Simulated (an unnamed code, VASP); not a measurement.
## Two plane-wave programs on AlNi2

```
CELL_PARAMETERS angstrom
3.97400 0.00000 0.00000
-1.98700 3.44159 0.00000
0.00000 0.00000 4.90426
ATOMIC_POSITIONS crystal
Al 0.33333 0.66667 0.18987
Al 0.66667 0.33333 0.81013
Ni 0.33333 0.66667 0.68511
Ni 0.66667 0.33333 0.31489
Ni 0.00000 0.00000 0.50000
Ni 0.00000 0.00000 0.00000
```

Alike in both runs: task single point; functional r2SCAN; k mesh 6 × 6 × 4; occupations gaussian, width 0.1 eV; no spin polarisation.

|  | VASP | unnamed code |
| --- | --- | --- |
| version | VASP 6.6.1 | unnamed code |
| potentials or method | VASP PAW PBE potentials, release 64 (Al, Ni) | scalar-relativistic, plane waves, PAW |
| plane-wave cutoff (eV) | 520 | 500 |
| valence electrons in the cell | 46 | 78 |

```csv
,VASP,unnamed code,unnamed code less VASP
gap on the k mesh at the Fermi level (eV),none,none,-
pressure (GPa),0.7,0.7,-0.03
"traceless stress, the component that is largest in VASP (GPa)",0.18,0.18,-0.003
rms of the force components (eV/Å),0.005,0.004,-0.0014
```

VASP's potentials were made for PBE, not for r2SCAN. Atom by atom the forces differ by 0.003 eV/Å (rms over components). A gap of «none» marks a metal or a gap that the smearing closes. VASP's potentials hold 46 valence electrons a cell and the unnamed code's 78, so a difference there can come from the potentials and not from the codes.

Run times:

- unnamed code: 9.5 s of wall time on 1 thread of an Intel Xeon Platinum 8488C (Sapphire Rapids), started by `dft run input.yaml --threads 1 --pin off --max-ram 2560MiB --backend cpu --events-out ev --progress --plain --runs-dir out`.

Each time is that of a single run on a host shared with other jobs, which can slow it. A time includes anything else that the run computed. The unnamed code was a development build.
